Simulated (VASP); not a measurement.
A run of VASP 6.6.1 is set up as follows.

INCAR

```
SYSTEM = Cr
PREC = Accurate
ENCUT = 520
EDIFF = 1E-7
ISMEAR = 1
SIGMA = 0.1
LREAL = .False.
LASPH = .True.
NELM = 60
ALGO = Normal
ISIF = 2
LWAVE = .False.
LCHARG = .False.
NBANDS = 12
```

KPOINTS

```
Automatic mesh
0
Gamma
  16 16 16
  0 0 0
```

The input POSCAR:

```
Cr
1.0
   -1.3942485114      1.3942485114      1.3942485114
    1.3942485114     -1.3942485114      1.3942485114
    1.3942485114      1.3942485114     -1.3942485114
Cr
1
Direct
    0.0000000000      0.0000000000      0.0000000000
```

Potentials or basis: VASP PAW LDA potentials, release 64 (Cr_pv).

Command:

```sh
$ cat potpaw_LDA.64/Cr_pv/POTCAR > POTCAR
$ mpirun -np 1 vasp_std > vasp.out
```

Problem. What does it give for the band gap on the k mesh?

Solution. Zero (band 6 reaches 14.43 eV, above the bottom of band 7 at 10.72 eV).

Problem. Estimate the pressure.

Solution. 0.0 GPa.

Caveat: the run has no spin polarisation. Spin polarisation is off, so any magnetic state and its effect on volume and gap are missing.

The LDA single point behind this took 8.5 s of wall time on one MPI rank of Intel Xeon Platinum 8488C (Sapphire Rapids). The host was shared with other jobs, which can slow a run.
